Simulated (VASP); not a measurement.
# Rb in VASP: single point with PBEsol

Aim: the single point of Rb with PBEsol.

All numbers are computed with VASP 6.6.1; they aren't measurements. Logs are shortened: lines on timing, memory, paths and dates and some standing lists are left out, and cuts for length are marked.

## (1) The cell of the first run

The cell holds a slab with vacuum, 7 atoms: a = 5.590 Å, b = 4.841 Å, c = 43.716 Å, α = 90.00°, β = 90.00°, γ = 54.74°.

## (2) Single point, PBEsol

INCAR reads:

```
SYSTEM = Rb
ALGO = Normal
DIPOL = 0.5 0.5 0.500
EDIFF = 1E-7
ENCUT = 520
GGA = PS
IDIPOL = 3
ISIF = 2
ISMEAR = 1
KPAR = 4
LASPH = .True.
LCHARG = .False.
LDIPOL = .True.
LREAL = .False.
LWAVE = .False.
NBANDS = 40
NELM = 100
PREC = Accurate
SIGMA = 0.1
```

KPOINTS reads:

```
k-points
0
Gamma
  10 10 1
  0 0 0
```

POSCAR reads:

```
Rb
1.0
    5.5900000000      0.0000000000      0.0000000000
    2.7950000000      3.9527269070      0.0000000000
    0.0000000000      0.0000000000     43.7163614410
Rb
7
Direct
    0.0000000000      0.0000000000      0.2287473081
    0.5000000000      0.0000000000      0.3191648721
    0.0000000000      0.0000000000      0.4095824360
    0.5000000000      0.0000000000      0.5000000000
    0.0000000000      0.0000000000      0.5904175640
    0.5000000000      0.0000000000      0.6808351279
    0.0000000000      0.0000000000      0.7712526919
```

Potentials or basis: VASP PAW PBE potentials, release 64 (Rb_sv).

Run with:

```
cat potpaw_PBE.64/Rb_sv/POTCAR > POTCAR
mpirun -np 4 vasp_std > vasp.out
```

OUTCAR:

```text
SYSTEM = Rb
   EDIFF = 1E-7
   ENCUT = 520
   GGA = PS
   ISIF = 2
   ISMEAR = 1
   LASPH = .True.
   LREAL = .False.
   NELM = 100
   PREC = Accurate

 ion  position               nearest neighbor table
   1  0.000  0.000  0.229-   2 4.84   2 4.84   2 5.59   2 5.59
   2  0.500  0.000  0.319-   3 4.84   3 4.84   1 4.84   1 4.84   3 5.59   3 5.59   1 5.59   1 5.59

   3  0.000  0.000  0.410-   2 4.84   2 4.84   4 4.84   4 4.84   2 5.59   2 5.59   4 5.59   4 5.59

   4  0.500  0.000  0.500-   3 4.84   5 4.84   3 4.84   5 4.84   3 5.59   5 5.59   3 5.59   5 5.59

   5  0.000  0.000  0.590-   6 4.84   6 4.84   4 4.84   4 4.84   6 5.59   6 5.59   4 5.59   4 5.59

   6  0.500  0.000  0.681-   5 4.84   5 4.84   7 4.84   7 4.84   5 5.59   5 5.59   7 5.59   7 5.59

   7  0.000  0.000  0.771-   6 4.84   6 4.84   6 5.59   6 5.59

  LATTYP: Found a base centered orthorhombic cell.
 ALAT       =     5.5900000000
 B/A-ratio  =     1.4142135624
 C/A-ratio  =     7.8204582184

  Lattice vectors:

 A1 = (   2.7950000000,  -3.9527269070,   0.0000000000)
 A2 = (   2.7950000000,   3.9527269070,   0.0000000000)
 A3 = (   0.0000000000,   0.0000000000,  43.7163614410)

Analysis of symmetry for initial positions (statically):
=====================================================================
 Subroutine PRICEL returns:
 Original cell was already a primitive cell.

 Routine SETGRP: Setting up the symmetry group for a
 base centered orthorhombic supercell.

 Subroutine GETGRP returns: Found  8 space group operations
 (whereof  8 operations were pure point group operations)
 out of a pool of  8 trial point group operations.

The static configuration has the point symmetry D_2h.

Analysis of symmetry for dynamics (positions and initial velocities):
=====================================================================
 Subroutine PRICEL returns:
 Original cell was already a primitive cell.

 Routine SETGRP: Setting up the symmetry group for a
 base centered orthorhombic supercell.

 Subroutine GETGRP returns: Found  8 space group operations
 (whereof  8 operations were pure point group operations)
 out of a pool of  8 trial point group operations.

The dynamic configuration has the point symmetry D_2h.

 Subroutine INISYM returns: Found  8 space group operations
 (whereof  8 operations are pure point group operations),
 and found     1 'primitive' translations

----------------------------------------------------------------------------------------

                                     Primitive cell

  volume of cell :     965.9455

  direct lattice vectors                    reciprocal lattice vectors
     5.590000000  0.000000000  0.000000000     0.178890877 -0.126494952  0.000000000
     2.795000000  3.952726907  0.000000000     0.000000000  0.252989904  0.000000000
     0.000000000  0.000000000 43.716361441     0.000000000  0.000000000  0.022874731

  length of vectors
     5.590000000  4.841082007 43.716361441     0.219095684  0.252989904  0.022874731

  position of ions in fractional coordinates (direct lattice)
     0.000000000  0.000000000  0.228747308
     0.500000000  0.000000000  0.319164872
     0.000000000  0.000000000  0.409582436
     0.500000000  0.000000000  0.500000000
     0.000000000  0.000000000  0.590417564
     0.500000000  0.000000000  0.680835128
     0.000000000  0.000000000  0.771252692

  ion indices of the primitive-cell ions
   primitive index   ion index
                 1           1
                 2           2
                 3           3
                 4           4
                 5           5
                 6           6
                 7           7

----------------------------------------------------------------------------------------

 KPOINTS: k-points

Automatic generation of k-mesh.
 Grid dimensions read from file:
 generate k-points for:   10   10    1

 Generating k-lattice:

  Cartesian coordinates                     Fractional coordinates (reciprocal lattice)
     0.017889088 -0.012649495  0.000000000     0.100000000 -0.000000000  0.000000000
     0.000000000  0.025298990  0.000000000     0.000000000  0.100000000  0.000000000
     0.000000000  0.000000000  0.022874731     0.000000000  0.000000000  1.000000000

  Length of vectors
     0.021909568  0.025298990  0.022874731

  Shift w.r.t. Gamma in fractional coordinates (k-lattice)
     0.000000000  0.000000000  0.000000000

 Subroutine IBZKPT returns following result:
 ===========================================

 Found     31 irreducible k-points:

 Following reciprocal coordinates:
            Coordinates               Weight
  0.000000  0.000000  0.000000      1.000000
  0.100000 -0.000000  0.000000      4.000000
  0.200000 -0.000000  0.000000      4.000000
  0.300000  0.000000  0.000000      4.000000
  0.400000  0.000000  0.000000      4.000000
  0.500000 -0.000000  0.000000      2.000000
[... 16 lines left out ...]
  0.000000  0.300000  0.000000      2.000000
 -0.400000  0.300000  0.000000      2.000000
 [... further k-points ...]
   k-points           NKPTS =     31   k-points in BZ     NKDIM =     31   number of bands    NBANDS=     40
   number of dos      NEDOS =    301   number of ions     NIONS =      7
   total plane-waves  NPLWV = 508032
   dimension x,y,z NGX =    42 NGY =   36 NGZ =  336
   dimension x,y,z NGXF=    84 NGYF=   72 NGZF=  672
   ions per type =               7
   NGX,Y,Z   is equivalent  to a cutoff of  12.49, 12.36, 12.78 a.u.
   NGXF,Y,Z  is equivalent  to a cutoff of  24.98, 24.73, 25.56 a.u.
 SYSTEM =  Rb
   PREC   = accura    normal or accurate (medium, high low for compatibility)
   ISTART =      0    job   : 0-new  1-cont  2-samecut
   ICHARG =      2    charge: 1-file 2-atom 10-const
   ISPIN  =      1    spin polarized calculation?
   LNONCOLLINEAR =      F non collinear calculations
   LSORBIT =      F    spin-orbit coupling
   LASPH  =      T    aspherical Exc in radial PAW
   ENCUT  =  520.0 eV  38.22 Ry    6.18 a.u.  10.39  9.00 81.28*2*pi/ulx,y,z
   NELM   =    100;   NELMIN=  2; NELMDL= -5     # of ELM steps
   EDIFF  = 0.1E-06   stopping-criterion for ELM
   LREAL  =      F    real-space projection
   EDIFFG = 0.1E-05   stopping-criterion for IOM
   NSW    =      0    number of steps for IOM
   IBRION =     -1    ionic relax: 0-MD 1-quasi-New 2-CG
   NFREE  =      0    steps in history (QN), initial steepest desc. (CG)
   ISIF   =      2    stress and relaxation
   ISYM   =      2    0-nonsym 1-usesym 2-fastsym
   POTIM  = 0.5000    time-step for ionic-motion
   TEBEG  =    0.0;   TEEND  =   0.0 temperature during run
   PSTRESS=    0.0 pullay stress
   NELECT =      63.0000    total number of electrons
   NUPDOWN=      -1.0000    fix difference up-down
   EMIN   =  10.00;   EMAX   =-10.00  energy-range for DOS
   EFERMI =   0.00;   METHOD = LEGACY
   ISMEAR =     1;   SIGMA  =   0.10  broadening in eV -4-tet -1-fermi 0-gaus
   EFERMI_NEDOS =   21; number of points for ismear=-14 and -15
   IALGO  =     38    algorithm
   IMIX   =      4    mixing-type and parameters
     AMIX     =   0.40;   BMIX     =  1.00
     AMIX_MAG =   1.60;   BMIX_MAG =  1.00
  volume/ion in A,a.u.               =     137.99       931.22
  Fermi-wavevector in a.u.,A,eV,Ry     =   0.658978  1.245288  5.908354  0.434252
  Thomas-Fermi vector in A             =   1.730969
   LORBIT       =      0    0 simple, 1 ext, 2 COOP (PROOUT), +10 PAW based schemes
   GGA     = PS    functional components
   LHFCALC =     F    Hartree Fock is set to
   AEXX    =    0.0000 exact exchange contribution
   IVDW    =     0    specifies the selected vdW correction
   LEPSILON=     F    determine dielectric tensor
   LRPA    =     F    only Hartree local field effects (RPA)
 non-spin polarized calculation
 Methfessel and Paxton  Order N= 1 SIGMA  =   0.10
  energy-cutoff  :      520.00
  volume of cell :      965.95
 maximum number of plane-waves:     26144
 NGX is ok and might be reduce to    42

 dipolmoment           0.000000      0.000000      0.000000 electrons x Angstroem

 number of electron      63.0000000 magnetization

 dipolmoment           0.000000      0.000000     -0.000000 electrons x Angstroem

 Free energy of the ion-electron system (eV)
  ---------------------------------------------------
  ext. energy  EPLUGINS =         0.00000000
  ---------------------------------------------------
  free energy    TOTEN  =        -6.90573291 eV

  energy without entropy =       -6.90365526  energy(sigma->0) =       -6.90504036

 E-fermi :  -0.7615     XC(G=0):  -3.8682

 val. band max:       -0.7645534844   @ k =   0.5000  -0.0000   0.0000
 cond. band min:      -0.7577917715   @ k =   0.4000   0.1000   0.0000
 fundamental gap:      0.0067617129
 Fermi energy:        -0.7615100575

 k-point     1 :       0.0000    0.0000    0.0000
  band No.  band energies     occupation
      1     -29.7971      2.00000
      2     -29.7971      2.00000
      3     -29.6070      2.00000
      4     -29.5990      2.00000
      5     -29.5990      2.00000
      6     -29.5930      2.00000
[... 32 lines left out ...]
     39       0.9825     -0.00000
     40       1.4166      0.00000

 k-point     2 :       0.1000   -0.0000    0.0000
  band No.  band energies     occupation
      1     -29.7969      2.00000
      2     -29.7969      2.00000
      3     -29.6067      2.00000
      4     -29.5987      2.00000
      5     -29.5987      2.00000
      6     -29.5928      2.00000
[... 32 lines left out ...]
     39       1.0215     -0.00000
     40       1.4415      0.00000

 k-point     3 :       0.2000   -0.0000    0.0000
  band No.  band energies     occupation
      1     -29.7962      2.00000
      2     -29.7962      2.00000
      3     -29.6060      2.00000
      4     -29.5980      2.00000
      5     -29.5980      2.00000
      6     -29.5922      2.00000
[... 32 lines left out ...]
     39       1.0995     -0.00000
     40       1.3118      0.00000

 k-point     4 :       0.3000    0.0000    0.0000
  band No.  band energies     occupation
      1     -29.7954      2.00000
      2     -29.7954      2.00000
      3     -29.6052      2.00000
      4     -29.5971      2.00000
      5     -29.5971      2.00000
      6     -29.5915      2.00000
[... 32 lines left out ...]
     39       0.8004     -0.00000
     40       0.8163     -0.00000
[... 772 lines left out ...]
     39       1.1473     -0.00000
     40       1.4110      0.00000

 k-point    23 :       0.0000    0.3000    0.0000
  band No.  band energies     occupation
      1     -29.7941      2.00000
      2     -29.7941      2.00000
      3     -29.6039      2.00000
      4     -29.5959      2.00000
      5     -29.5959      2.00000
      6     -29.5901      2.00000
[... 32 lines left out ...]
     39       1.1538     -0.00000
     40       1.3517      0.00000

 k-point    24 :      -0.4000    0.3000    0.0000
  band No.  band energies     occupation
      1     -29.7939      2.00000
      2     -29.7939      2.00000
      3     -29.6035      2.00000
      4     -29.5955      2.00000
      5     -29.5955      2.00000
      6     -29.5900      2.00000
[... 32 lines left out ...]
     39       0.5972     -0.00000
     40       0.6339     -0.00000

 [... further k-points ...]

------------------------ aborting loop because EDIFF is reached ----------------------------------------

 vacuum level on the upper side and lower side of the slab       (xc-potential included)        -0.270        -0.270

  FORCE on cell =-STRESS in cart. coord.  units (eV):
  Direction    XX          YY          ZZ          XY          YZ          ZX
  --------------------------------------------------------------------------------------
  -------------------------------------------------------------------------------------
  Total       -0.3897195     -0.1127969     -0.2066074      0.0000000      0.0000000      0.0000000
  in kB       -0.6464131     -0.1870920     -0.3426919      0.0000000      0.0000000      0.0000000
  external PRESSURE =      -0.3920657 kB  Pullay stress =       0.0000000 kB

 VOLUME and BASIS-vectors are now :
 -----------------------------------------------------------------------------
  energy-cutoff  :      520.00
  volume of cell :      965.95
      direct lattice vectors                 reciprocal lattice vectors
     5.590000000  0.000000000  0.000000000     0.178890877 -0.126494952  0.000000000
     2.795000000  3.952726907  0.000000000     0.000000000  0.252989904  0.000000000
     0.000000000  0.000000000 43.716361441     0.000000000  0.000000000  0.022874731

 POSITION                                       TOTAL-FORCE (eV/Angst)
 -----------------------------------------------------------------------------------
      0.00000      0.00000     10.00000         0.000000      0.000000      0.009360
      2.79500      0.00000     13.95273        -0.000000      0.000000     -0.002163
      0.00000      0.00000     17.90545        -0.000000      0.000000      0.001279
      2.79500      0.00000     21.85818        -0.000000      0.000000      0.000000
      0.00000      0.00000     25.81091        -0.000000      0.000000     -0.001279
      2.79500      0.00000     29.76363        -0.000000      0.000000      0.002163
      0.00000      0.00000     33.71636         0.000000      0.000000     -0.009360
 -----------------------------------------------------------------------------------
    total drift:                                0.000000     -0.000000      0.000000

  FREE ENERGIE OF THE ION-ELECTRON SYSTEM (eV)
  ---------------------------------------------------
  free  energy   TOTEN  =        -6.9057329118 eV

  energy  without entropy=       -6.9036552560  energy(sigma->0) =       -6.90504036

 vacuum level on the upper side and lower side of the slab         1.472         1.472
```

It took 13 min on 4 MPI ranks of AMD EPYC 7R43 (Zen 3), shared host; peak memory 1.5 GiB.

What came out:

| Property | Result |
| --- | --- |
| Free energy | -6.9057 eV |
| Largest force | 0.009 eV/Å |
| Band gap on the k mesh | zero (an odd number of electrons rules out a gap without spin polarisation) |

Forces in eV/Å, atoms in the order of the input:
```
Rb   0.000  0.000  0.009
Rb   0.000  0.000 -0.002
Rb   0.000  0.000  0.001
Rb   0.000  0.000  0.000
Rb   0.000  0.000 -0.001
Rb   0.000  0.000  0.002
Rb   0.000  0.000 -0.009
```

Caveat: the PAW data sets were made with another functional, which shifts forces and pressure a little.
